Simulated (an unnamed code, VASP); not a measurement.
## One calculation of P, two programs

```
P
1.0
     3.19177    0.00000    0.00000
     0.00000   33.81284    0.00000
     0.00000    0.00000    4.49704
P
4
Direct
  0.00000 0.96882 0.58539
  0.00000 0.03118 0.41461
  0.50000 0.03118 0.08539
  0.50000 0.96882 0.91461
```

Change from the starting cell: equal strain along all axes, cell held, atoms relaxed: -3.0 %.

Alike in both runs: functional r2SCAN; k mesh 8 × 1 × 6; occupations gaussian, width 0.02 eV; no spin polarisation.

The unnamed code relaxed the structure, and its values are those at the end. VASP's run is a single point on that final structure, the one shown.

```csv
,VASP,unnamed code
version,VASP 6.6.1,unnamed code
potentials or method,"VASP PAW PBE potentials, release 64 (P)","scalar-relativistic, plane waves, PAW"
plane-wave cutoff (eV),520,500
valence electrons in the cell,20,20
```

VASP gave:

| Item | Value |
| --- | --- |
| gap on the k mesh at the Fermi level (eV) | 0.80 |
| least direct gap on the mesh (eV) | 0.80 |
| rms of the force components (eV/Å) | 0.067 |

Q: Which values does the unnamed code return?

A: gap on the k mesh at the Fermi level (eV): 0.77; least direct gap on the mesh (eV): 0.77; rms of the force components (eV/Å): 0.004.

VASP's potentials were made for PBE, not for r2SCAN. The unnamed code's warnings: stress scf threshold loose.

How long it took:

- unnamed code: 90 s of wall time on 1 thread of an Arm Neoverse V2, started by `dft run input.yaml --threads 1 --pin off --max-ram 2560MiB --backend cpu --events-out ev --progress --plain --runs-dir out`.

Each run was timed once on a host shared with other jobs, which can slow it. The unnamed code's time covers its whole relaxation, of 4 steps. The unnamed code was a development build. These times show the scale of the cost.
